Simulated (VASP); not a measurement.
# Hf (Im-3m) in VASP: further runs

Hf is run at these levels: BLYP, pbe exchange, lda correlation, LDA+U, PBEsol; tasks: elastic constants, single point, band structure.

All numbers are computed with VASP 6.6.1; they aren't measurements. Logs are shortened: lines on timing, memory, paths and dates and some standing lists are left out, and cuts for length are marked.

## (1) The cell of the first run

It takes space group Im-3m (No. 229, cubic). The conventional cell has a = 3.658 Å, b = 3.658 Å, c = 3.658 Å, α = 90.00°, β = 90.00°, γ = 90.00°. Within 4.2 Å of Hf (site symmetry m-3m) lie 14 Hf at 3.17 to 3.66 Å.

This isn't the form of Hf at room conditions, which is hcp.

## (2) Elastic constants, BLYP (24.46 Å³/atom)

File INCAR:

```
AGGAC = 1.0
AGGAX = 1.0
ALDAC = 0.0
ALDAX = 1.0
ALGO = Normal
EDIFF = 1E-8
ENCUT = 500
GGA = B5
GGA_COMPAT = F
IBRION = 6
ISIF = 3
ISMEAR = -1
LASPH = T
LCHARG = F
LREAL = F
LWAVE = F
NELM = 120
NFREE = 2
NSW = 1
POTIM = 0.015
PREC = Accurate
SIGMA = 0.025
```

File KPOINTS:

```
k-points
0
Gamma
  7 7 7
```

File POSCAR:

```
Hf
1.0
   -1.8287527250      1.8287527250      1.8287527250
    1.8287527250     -1.8287527250      1.8287527250
    1.8287527250      1.8287527250     -1.8287527250
Hf
1
Direct
    0.0000000000      0.0000000000      0.0000000000
```

Potentials or basis: VASP PAW PBE potentials, release 64 (Hf_pv).

Command:

```bash
$ cat potpaw_PBE.64/Hf_pv/POTCAR > POTCAR
$ mpirun -np 1 vasp_std > vasp.out
```

OUTCAR:

```text
EDIFF = 1E-8
   ENCUT = 500
   GGA = B5
   IBRION = 6
   ISIF = 3
   ISMEAR = -1
   LASPH = T
   LREAL = F
   NELM = 120
   NFREE = 2
   NSW = 1
   POTIM = 0.015
   PREC = Accurate

 ion  position               nearest neighbor table
   1  0.000  0.000  0.000-

  LATTYP: Found a body centered cubic cell.
 ALAT       =     3.6575054500

  Lattice vectors:

 A1 = (  -1.8287527250,   1.8287527250,   1.8287527250)
 A2 = (   1.8287527250,  -1.8287527250,   1.8287527250)
 A3 = (   1.8287527250,   1.8287527250,  -1.8287527250)

Analysis of symmetry for initial positions (statically):
=====================================================================
 Subroutine PRICEL returns:
 Original cell was already a primitive cell.

 Routine SETGRP: Setting up the symmetry group for a
 body centered cubic supercell.

 Subroutine GETGRP returns: Found 48 space group operations
 (whereof 48 operations were pure point group operations)
 out of a pool of 48 trial point group operations.

The static configuration has the point symmetry O_h .

Analysis of symmetry for dynamics (positions and initial velocities):
=====================================================================
 Subroutine PRICEL returns:
 Original cell was already a primitive cell.

 Routine SETGRP: Setting up the symmetry group for a
 body centered cubic supercell.

 Subroutine GETGRP returns: Found 48 space group operations
 (whereof 48 operations were pure point group operations)
 out of a pool of 48 trial point group operations.

The dynamic configuration has the point symmetry O_h .

 Subroutine INISYM returns: Found 48 space group operations
 (whereof 48 operations are pure point group operations),
 and found     1 'primitive' translations

----------------------------------------------------------------------------------------

[... 241 lines left out ...]

 number of electron       9.9999998 magnetization

------------------------ aborting loop because EDIFF is reached ----------------------------------------
[... 65 lines left out ...]
--------------------------------------- Ionic step       15  -------------------------------------------

 number of electron       9.9999999 magnetization

 Free energy of the ion-electron system (eV)
  ---------------------------------------------------
  ext. energy  EPLUGINS =         0.00000000
  ---------------------------------------------------
  free energy    TOTEN  =        -8.40988549 eV

  energy without entropy =       -8.40445996  energy(sigma->0) =       -8.40717273

 E-fermi :   4.5145     XC(G=0): -10.3225

 val. band max:        4.4095757196   @ k =  -0.4286   0.4286   0.1429
 cond. band min:       4.5263070317   @ k =  -0.4286  -0.4286   0.1429
 fundamental gap:      0.1167313122
 Fermi energy:         4.5144677104

 k-point     1 :       0.0000    0.0000    0.0000
  band No.  band energies     occupation
      1     -25.6118      2.00000
      2     -25.6118      2.00000
      3     -25.6118      2.00000
      4      -2.1138      2.00000
      5       5.8211      0.00000
      6       5.8211      0.00000
      7       5.8211      0.00000
      8       8.3310      0.00000
      9       8.3310      0.00000
[... 254 lines left out ...]
  FREE ENERGIE OF THE ION-ELECTRON SYSTEM (eV)
  ---------------------------------------------------
  free  energy   TOTEN  =        -8.4098854933 eV

  energy  without entropy=       -8.4044599572  energy(sigma->0) =       -8.40717273

 INTERNAL STRAIN TENSORS FROM STRAINED CELLS
 ============================================

 INTERNAL STRAIN TENSOR FOR ION    1 for displacements in x,y,z  (eV/Angst):
          X           Y           Z          XY          YZ          ZX
  --------------------------------------------------------------------------------
  x     0.00000    -0.00000     0.00000     0.00000     0.00000     0.00000
  y    -0.00000    -0.00000    -0.00000     0.00000     0.00000    -0.00000
  z     0.00000     0.00000     0.00000    -0.00000    -0.00000     0.00000

 INTERNAL STRAIN TENSORS FROM DISPLACED ATOMS
 ============================================

 INTERNAL STRAIN TENSOR FOR ION    1 for displacements in x,y,z  (eV/Angst):
          X           Y           Z          XY          YZ          ZX
  --------------------------------------------------------------------------------
  x     0.00000     0.00000     0.00000     0.00000     0.00000     0.00000
  y     0.00000     0.00000     0.00000     0.00000     0.00000     0.00000
  z     0.00000     0.00000     0.00000     0.00000     0.00000     0.00000

 Eigenvectors and eigenvalues of the dynamical matrix
 ----------------------------------------------------

   1 f/i=    0.000000 THz     0.000000 2PiTHz    0.000000 cm-1     0.000000 meV
             X         Y         Z           dx          dy          dz
      0.000000  0.000000  0.000000     0.989949   -0.141421    0.000000

   2 f/i=    0.000000 THz     0.000000 2PiTHz    0.000000 cm-1     0.000000 meV
             X         Y         Z           dx          dy          dz
      0.000000  0.000000  0.000000     0.000000    0.000000    1.000000

   3 f/i=    0.000000 THz     0.000000 2PiTHz    0.000000 cm-1     0.000000 meV
             X         Y         Z           dx          dy          dz
      0.000000  0.000000  0.000000    -0.141421   -0.989949    0.000000

--------------------------------------------------------------------------------------------------------

 ELASTIC MODULI CONTR FROM IONIC RELAXATION (kBar)
 Direction    XX          YY          ZZ          XY          YZ          ZX
 --------------------------------------------------------------------------------
 XX           0.0000      0.0000      0.0000      0.0000      0.0000      0.0000
 YY           0.0000      0.0000      0.0000      0.0000      0.0000      0.0000
 ZZ           0.0000      0.0000      0.0000      0.0000      0.0000      0.0000
 XY           0.0000      0.0000      0.0000      0.0000      0.0000      0.0000
 YZ           0.0000      0.0000      0.0000      0.0000      0.0000      0.0000
 ZX           0.0000      0.0000      0.0000      0.0000      0.0000      0.0000
 --------------------------------------------------------------------------------

 TOTAL ELASTIC MODULI (kBar)
 Direction    XX          YY          ZZ          XY          YZ          ZX
 --------------------------------------------------------------------------------
 XX         897.7550    911.0735    911.0735     -0.0000      0.0000      0.0000
 YY         911.0735    897.7550    911.0735     -0.0000     -0.0000     -0.0000
 ZZ         911.0735    911.0735    897.7550      0.0000     -0.0000     -0.0000
 XY          -0.0000     -0.0000      0.0000    380.2165      0.0000      0.0000
 YZ           0.0000     -0.0000     -0.0000      0.0000    380.2165      0.0000
 ZX           0.0000     -0.0000     -0.0000      0.0000      0.0000    380.2165
 --------------------------------------------------------------------------------
```

It took 3.5 min on 1 thread of Intel Xeon Platinum 8488C (Sapphire Rapids), shared host; peak memory 0.17 GiB.

What came out:

```
Elastic constants C11, C12, C44 : 85, 86, 38 GPa
Voigt bulk modulus              : 86 GPa
```

Elastic tensor in Voigt notation (GPa, in the Cartesian axes of the cell as first typed):
```
85 86 86  0  0  0
86 85 86  0  0  0
86 86 85  0  0  0
 0  0  0 38  0  0
 0  0  0  0 38  0
 0  0  0  0  0 38
```

Clamped-ion elastic tensor (GPa):
```
85 86 86  0  0  0
86 85 86  0  0  0
86 86 85  0  0  0
 0  0  0 38  0  0
 0  0  0  0 38  0
 0  0  0  0  0 38
```

On the elastic constants: the cell is under a tension of 4.8 GPa (a pressure of −4.8 GPa), the mean of the first three numbers on the first "in kB" line of OUTCAR. That line isn't among those quoted here. By convention, VASP's IBRION = 6 tables give the curvature of the energy in logarithmic strain, while the moduli and stability follow from the slopes of stress against strain. In a stressed cell the two differ by the pressure in the nine constants of the upper-left block (C11, C12, …, C33). So 4.8 GPa was taken from those nine, and the others, such as C44, are unchanged. That makes C11 85 GPa in place of 90, and the Voigt bulk modulus 86 GPa in place of 91. The table in the OUTCAR excerpt is as VASP printed it.

Caveat: the cell is under stress, which shifts elastic constants; the elastic tensor has a negative eigenvalue, so either the cell is unstable as it stands or the mesh is too thin; the PAW data sets were made with another functional, which shifts forces and pressure a little; spin-orbit coupling is left out, which moves the levels of the heavy elements.

## (3) Single point, pbe exchange, lda correlation, non-collinear spin, typed start (18.82 Å³/atom)

This run uses another cell than the first one, of 18.82 Å³/atom.

File POSCAR:

```
Hf
1.0
   -1.6756135689      1.6756135689      1.6756135689
    1.6756135689     -1.6756135689      1.6756135689
    1.6756135689      1.6756135689     -1.6756135689
Hf
1
Direct
    0.0000000000      0.0000000000      0.0000000000
```

File INCAR.step1:

```
ALGO = Normal
EDIFF = 1E-6
ENCUT = 400
GGA = LIBXC
GGA_COMPAT = False
ISIF = 2
ISMEAR = -1
LASPH = True
LCHARG = True
LIBXC1 = GGA_X_PBE
LIBXC2 = LDA_C_PW
LMAXMIX = 4
LNONCOLLINEAR = True
LORBIT = 11
LREAL = False
LWAVE = False
MAGMOM = 0.011 0.174 0.382
NBANDS = 21
NEDOS = 2001
NELM = 200
PREC = Accurate
SIGMA = 0.01
```

File KPOINTS.step1:

```
k-points
0
Gamma
  8 8 8
```

File INCAR.step2:

```
ALGO = Normal
EDIFF = 1E-6
ENCUT = 400
GGA = LIBXC
GGA_COMPAT = False
ICHARG = 11
ISIF = 2
ISMEAR = -5
LASPH = True
LCHARG = False
LIBXC1 = GGA_X_PBE
LIBXC2 = LDA_C_PW
LMAXMIX = 4
LNONCOLLINEAR = True
LORBIT = 11
LREAL = False
LWAVE = False
MAGMOM = 0.011 0.174 0.382
NEDOS = 1001
NELM = 200
PREC = Accurate
SIGMA = 0.01
```

File KPOINTS.step2:

```
k-points
0
Gamma
  12 12 12
```

Potentials or basis: VASP PAW PBE potentials, release 64 (Hf_pv).

Command:

```bash
$ cat potpaw_PBE.64/Hf_pv/POTCAR > POTCAR
$ cp INCAR.step1 INCAR
$ cp KPOINTS.step1 KPOINTS
$ mpirun -np 1 vasp_ncl > vasp.out
$ cp INCAR.step2 INCAR
$ cp KPOINTS.step2 KPOINTS
$ mpirun -np 1 vasp_ncl > vasp.out
```

OUTCAR:

```text
EDIFF = 1E-6
   ENCUT = 400
   GGA = LIBXC
   ICHARG = 11
   ISIF = 2
   ISMEAR = -5
   LASPH = True
   LNONCOLLINEAR = True
   LORBIT = 11
   LREAL = False
   NELM = 200
   PREC = Accurate

 ion  position               nearest neighbor table
   1  0.000  0.000  0.000-

  LATTYP: Found a body centered cubic cell.
 ALAT       =     3.3512271378

  Lattice vectors:

 A1 = (  -1.6756135689,   1.6756135689,   1.6756135689)
 A2 = (   1.6756135689,  -1.6756135689,   1.6756135689)
 A3 = (   1.6756135689,   1.6756135689,  -1.6756135689)

Analysis of symmetry for initial positions (statically):
=====================================================================
 Subroutine PRICEL returns:
 Original cell was already a primitive cell.

 Routine SETGRP: Setting up the symmetry group for a
 body centered cubic supercell.

 Subroutine GETGRP returns: Found 48 space group operations
 (whereof 48 operations were pure point group operations)
 out of a pool of 48 trial point group operations.

[... 188 lines left out ...]
      6     -23.5180      1.00000
[... 481 lines left out ...]
      5     -23.5291      1.00000
      6     -23.5279      1.00000
[... 10 lines left out ...]
     17      11.9838      0.00000
     18      11.9859      0.00000

 [... further k-points ...]

------------------------ aborting loop because EDIFF is reached ----------------------------------------

  FORCE on cell =-STRESS in cart. coord.  units (eV):
  Direction    XX          YY          ZZ          XY          YZ          ZX
  --------------------------------------------------------------------------------------
  -------------------------------------------------------------------------------------
  Total        3.4601480      3.4599952      3.5235905     -0.0081372      0.0037237      0.0037326
  in kB      294.5938434    294.5808326    299.9952742     -0.6927917      0.3170322      0.3177931
  external PRESSURE =     296.3899834 kB  Pullay stress =       0.0000000 kB

 VOLUME and BASIS-vectors are now :
 -----------------------------------------------------------------------------
  energy-cutoff  :      400.00
  volume of cell :       18.82
      direct lattice vectors                 reciprocal lattice vectors
    -1.675613569  1.675613569  1.675613569     0.000000000  0.298398157  0.298398157
     1.675613569 -1.675613569  1.675613569     0.298398157  0.000000000  0.298398157
     1.675613569  1.675613569 -1.675613569     0.298398157  0.298398157  0.000000000

 POSITION                                       TOTAL-FORCE (eV/Angst)
 -----------------------------------------------------------------------------------
      0.00000      0.00000      0.00000         0.000000     -0.000000      0.000000
 -----------------------------------------------------------------------------------
    total drift:                               -0.000000     -0.000000      0.000000

  FREE ENERGIE OF THE ION-ELECTRON SYSTEM (eV)
  ---------------------------------------------------
  free  energy   TOTEN  =        -7.8210563945 eV

  energy  without entropy=       -7.8210563945  energy(sigma->0) =       -7.82105639

 total charge

# of ion       s       p       d       tot
------------------------------------------
    1        0.420   6.396   1.910   8.726

 magnetization (x)

# of ion       s       p       d       tot
------------------------------------------
    1        0.000  -0.000  -0.000  -0.000

 magnetization (y)

# of ion       s       p       d       tot
------------------------------------------
    1        0.000  -0.000  -0.000  -0.000

 magnetization (z)

# of ion       s       p       d       tot
------------------------------------------
    1        0.000  -0.000  -0.001  -0.001
```

OUTCAR.step1:

```text
EDIFF = 1E-6
   ENCUT = 400
   GGA = LIBXC
   ISIF = 2
   ISMEAR = -1
   LASPH = True
   LNONCOLLINEAR = True
   LORBIT = 11
   LREAL = False
   NELM = 200
   PREC = Accurate

[... 817 lines left out ...]

 total charge

# of ion       s       p       d       tot
------------------------------------------
    1        0.424   6.418   1.884   8.727

 magnetization (x)

# of ion       s       p       d       tot
------------------------------------------
    1        0.000   0.001   0.004   0.005

 magnetization (y)

# of ion       s       p       d       tot
------------------------------------------
    1       -0.000  -0.001  -0.003  -0.004

 magnetization (z)

# of ion       s       p       d       tot
------------------------------------------
    1        0.000   0.000   0.000   0.000
```

Run time: 3.3 min. Hardware: 1 thread of Intel Xeon 6975P-C (Granite Rapids), shared host; peak memory 0.39 GiB.

Results:

```yaml
Net_moment: 0.00 μB per cell
Valence_electrons_inside_the_program's_atomic_spheres: Hf 8.73
```

Moments on the atoms (μB; x, y, z):
```
Hf  0.00 0.00 0.00
```

Caveat: the PAW data sets were made with another functional, which shifts forces and pressure a little; spin-orbit coupling is left out, which moves the levels of the heavy elements; tetrahedron occupations give inexact forces and stress in metals.

## (4) Single point, LDA+U, non-collinear spin, zero start, spin-orbit coupling

This run uses another cell than the first one, of 23.52 Å³/atom.

File INCAR:

```
  PREC = Accurate
  ENCUT = 520
  EDIFF = 1E-6
  ISMEAR = -5
  SIGMA = 0.05
  LREAL = F
  LASPH = T
  NELM = 150
  ALGO = Fast
  ISIF = 2
  LWAVE = F
  LCHARG = F
  MAGMOM = 0 0 0
  LORBIT = 11
  LSORBIT = T
  GGA_COMPAT = F
  LORBMOM = T
  LMAXMIX = 4
  LDAU = T
  LDAUTYPE = 2
  LDAUL = 2
  LDAUU = 7
  LDAUJ = 0
  LDAUPRINT = 1
  GGA = CA
  NBANDS = 21
```

File KPOINTS:

```
Automatic mesh
0
Gamma
  10 10 10
```

File POSCAR:

```
Hf
1.0
   -1.8050000000      1.8050000000      1.8050000000
    1.8050000000     -1.8050000000      1.8050000000
    1.8050000000      1.8050000000     -1.8050000000
Hf
1
Direct
    0.0000000000      0.0000000000      0.0000000000
```

Potentials or basis: VASP PAW LDA potentials, release 64 (Hf_pv).

Command:

```bash
$ cat potpaw_LDA.64/Hf_pv/POTCAR > POTCAR
$ mpirun -np 1 vasp_ncl > vasp.out
```

It took 49 s on 1 thread of Intel Xeon Platinum 8259CL at 2.50GHz (Skylake/Cascade Lake), shared host; peak memory 0.19 GiB.

Results (log left out):

- Free energy: -6.9075 eV
- Pressure: 10.9 GPa
- Net moment: 0.00 μB per cell
- Valence electrons inside the program's atomic spheres: Hf 8.24

Moments on the atoms (μB; x, y, z):
```
Hf  0.00 0.00 0.00
```

Caveat: the cell stands under pressure; the U is typed as a test and isn't derived for this compound.

## (5) Band structure, PBEsol, non-collinear spin, zero start, spin-orbit coupling

This run uses another cell than the first one, of 23.52 Å³/atom.

File INCAR:

```
SYSTEM = Hf
GGA = PS
LSORBIT = .TRUE.
MAGMOM = 0 0 0
LORBIT = 11
ISMEAR = -1
SIGMA = 0.02
LWAVE = .FALSE.
LCHARG = .FALSE.
NBANDS = 58
PREC = Accurate
LASPH = .TRUE.
LREAL = .FALSE.
ALGO = Normal
EDIFF = 1E-6
NELM = 200
GGA_COMPAT = .FALSE.
ENCUT = 500
LMAXMIX = 4
KPAR = 2
```

File KPOINTS:

```
Automatic mesh
0
Gamma
  24 24 24
  0 0 0
```

File KPOINTS_OPT:

```
path GHNGPH,PN
12
line-mode
reciprocal
 0.0000000000  0.0000000000  0.0000000000  G
 0.5000000000 -0.5000000000  0.5000000000  H

 0.5000000000 -0.5000000000  0.5000000000  H
 0.0000000000  0.0000000000  0.5000000000  N

 0.0000000000  0.0000000000  0.5000000000  N
 0.0000000000  0.0000000000  0.0000000000  G

 0.0000000000  0.0000000000  0.0000000000  G
 0.2500000000  0.2500000000  0.2500000000  P

 0.2500000000  0.2500000000  0.2500000000  P
 0.5000000000 -0.5000000000  0.5000000000  H

 0.2500000000  0.2500000000  0.2500000000  P
 0.0000000000  0.0000000000  0.5000000000  N
```

POSCAR is that of step 4.

Potentials or basis: VASP PAW PBE potentials, release 64 (Hf_pv).

Command:

```bash
$ cat potpaw_PBE.64/Hf_pv/POTCAR > POTCAR
$ mpirun -np 2 vasp_ncl > vasp.out
```

It took 4 min on 2 MPI ranks of Intel Xeon Platinum 8488C (Sapphire Rapids), shared host; peak memory 1.1 GiB.

The run converged. Its results:

* Free energy: -10.9505 eV
* Pressure: -9.8 GPa
* Net moment: 0.00 μB per cell
* Valence electrons inside the program's atomic spheres: Hf 8.30

Moments on the atoms (μB; x, y, z):
```
Hf  0.00 0.00 0.00
```

Caveat: the cell stands under tension; the PAW data sets were made with another functional, which shifts forces and pressure a little.

## (6) Summary

| task | level | potentials or basis | spin | U | cell | k mesh | cutoff (eV) | smearing | dipole correction | ions in elastic constants | k mesh for the DOS | occupations for the DOS | tolerance level | pressure (GPa) | moment (μB) |
| --- | --- | --- | --- | --- | --- | --- | --- | --- | --- | --- | --- | --- | --- | --- | --- |
| elastic constants | BLYP | VASP PAW PBE potentials, release 64 (Hf_pv) | off | - | a = 3.167 Å, angles 109.5°, 1 atom | 7 × 7 × 7 | 500 | fermi-dirac 0.025 eV | no | relaxed | - | - | - | - | - |
| single point | pbe exchange, lda correlation | VASP PAW PBE potentials, release 64 (Hf_pv) | non-collinear, typed start | - | a = 2.902 Å, angles 109.5°, 1 atom | 8 × 8 × 8 | 400 | fermi-dirac 0.01 eV | no | - | 12 × 12 × 12 | tetrahedron | - | - | 0.00 |
| single point | LDA+U | VASP PAW LDA potentials, release 64 (Hf_pv) | non-collinear, zero start, SOC | Hf d U = 7.0 eV | a = 3.126 Å, angles 109.5°, 1 atom | 10 × 10 × 10 | 520 | tetrahedron | no | - | - | - | - | 10.9 | 0.00 |
| band structure | PBEsol | VASP PAW PBE potentials, release 64 (Hf_pv) | non-collinear, zero start, SOC | - | a = 3.126 Å, angles 109.5°, 1 atom | 24 × 24 × 24 | 500 | fermi-dirac 0.02 eV | - | - | - | - | standard | -9.8 | 0.00 |

Caveats: the PAW data sets were made with another functional, which shifts forces and pressure a little (at least some runs); spin-orbit coupling is left out, which moves the levels of the heavy elements (at least some runs); the cell is under stress, which shifts elastic constants (at least some runs); the elastic tensor has a negative eigenvalue, so either the cell is unstable as it stands or the mesh is too thin (at least some runs); tetrahedron occupations give inexact forces and stress in metals (at least some runs); the cell stands under pressure (at least some runs); the U is typed as a test and isn't derived for this compound (at least some runs).

Absolute energies hang on the potentials; compare differences alone.
